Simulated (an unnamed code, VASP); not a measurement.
**One calculation of Ca4Sc3BiB4O16, two programs**

```
Ca Sc Bi B O
1.0
    10.28300    0.00000    0.00000
     0.00000    3.36360    0.00000
     0.00000    0.00000    9.43200
Ca Sc Bi B O
4 3 1 4 16
Cartesian
  6.0277 2.5227 7.9554
  9.4276 0.8409 3.1162
  0.9257 2.5227 6.2478
  4.1985 0.8409 1.4156
  3.9157 0.8409 5.4656
  1.0860 2.5227 0.7074
  9.2174 0.8409 8.6037
  6.2387 2.5227 3.9262
  3.1047 0.8409 8.2149
  2.0092 2.5227 3.4522
  8.3055 0.8409 6.0711
  7.2686 2.5227 1.1621
  5.0498 2.5227 5.9033
  10.2366 0.8409 1.0285
  0.1020 2.5227 8.3547
  4.7857 0.8409 3.6022
  2.4646 0.8409 6.9853
  2.6507 2.5227 2.2276
  7.5200 0.8409 7.1986
  8.0243 2.5227 2.3119
  2.6861 2.5227 4.6664
  2.3728 0.8409 9.3851
  7.8923 2.5227 -0.0652
  7.7969 0.8409 4.7950
  4.4764 0.8409 8.3278
  0.6314 2.5227 3.5239
  9.6729 0.8409 6.2408
  5.8744 2.5227 1.2240
```

Alike in both runs: functional PBE; k mesh 2 × 6 × 3; occupations fermi-dirac, width 0.02 eV; no spin polarisation.

The unnamed code relaxed the structure, and its values are those at the end. VASP's run is a single point on that final structure, the one shown.

|  | VASP | unnamed code |
| --- | --- | --- |
| version | VASP 6.6.1 | unnamed code |
| potentials or method | VASP PAW PBE potentials, release 64 (Ca_sv, Sc_sv, Bi_d, B, O) | plane-wave PAW, scalar-relativistic |
| plane-wave cutoff (eV) | 520 | 420 |
| valence electrons in the cell | 196 | 196 |

The unnamed code gave:

* gap on the k mesh at the Fermi level (eV): 3.61
* pressure (GPa): 7.2
* rms of the force components (eV/Å): 0.004

What did VASP give for the same quantities?

gap on the k mesh at the Fermi level (eV): 3.61; pressure (GPa): 7.9; rms of the force components (eV/Å): 0.025.

The unnamed code's warnings: stress scf threshold loose.

Neither program's run includes spin-orbit coupling.

Cost of the runs:

- unnamed code: 6.8 min of wall time on 2 threads of an Intel Xeon at 2.5 GHz (Skylake/Cascade Lake), started by `dft run input.yaml --threads 2 --pin off --max-ram 5120MiB --backend cpu --events-out ev --progress --plain --runs-dir out`.

Each run was timed once on a shared host, so it is rough. The unnamed code's time covers its whole relaxation, of 10 steps. The unnamed code was a development build.
